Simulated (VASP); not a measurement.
Input of a VASP 6.6.1 run:

The input INCAR:

```
ALGO = Normal ; EDIFF = 1E-6
ENCUT = 500 ; GGA = PE
GGA_COMPAT = F ; ISIF = 2
ISMEAR = 0 ; LASPH = T
LCHARG = F ; LREAL = F
LWAVE = F ; NBANDS = 30
NELM = 120 ; PREC = Accurate
SIGMA = 0.2
```

KPOINTS

```
k-points
0
Gamma
  3 3 4
```

Contents of POSCAR:

```
Sb7S
1.0
    8.0276544574      0.0000000000      0.0000000000
    0.0000000000      8.0276544574      0.0000000000
    0.0000000000      0.0000000000      3.4804057190
Sb S
7 1
Direct
    0.0000000000      0.5000000000      0.5000000000
    0.5000000000      0.0000000000      0.5000000000
    0.2386730047      0.2385883334      0.0000000000
    0.7613269953      0.7614116666      0.0000000000
    0.7614116666      0.2386730047      0.0000000000
    0.2385883334      0.7613269953      0.0000000000
    0.5000000000      0.5000000000      0.0000000000
    0.0000000000      0.0000000000      0.0000000000
```

Potentials or basis: VASP PAW PBE potentials, release 64 (Sb, S).

The run is started by

```console
$ cat potpaw_PBE.64/Sb/POTCAR potpaw_PBE.64/S/POTCAR > POTCAR
$ mpirun -np 1 vasp_std > vasp.out
```

**Question.** Estimate the largest force.

**Answer.** 0.010 eV/Å.

**Question.** Predict the pressure.

**Answer.** -0.3 GPa.

**Question.** Predict the band gap on the k mesh.

**Answer.** Zero (an odd number of electrons rules out a gap without spin polarisation).

Forces on the atoms (eV/Å):
```
Sb   0.000  0.000  0.000
Sb   0.000  0.000  0.000
Sb   0.006  0.007  0.000
Sb  -0.006 -0.007  0.000
Sb  -0.007  0.006  0.000
Sb   0.007 -0.006  0.000
Sb   0.000  0.000  0.000
S    0.000  0.000  0.000
```

Caveat: the k points lie up to 0.45 Å⁻¹ apart, too coarse for converged energies and pressures of a metal; spin-orbit coupling is left out, which moves the levels of the heavy elements; an odd number of electrons without spin polarisation forces a metal; a magnetic or distorted state may lie lower.

Timing: the PBE single point behind this (8 atoms in its input) took 50 s (wall time) on one MPI rank of Intel Xeon (Emerald Rapids). The host was shared, so the time is rough.
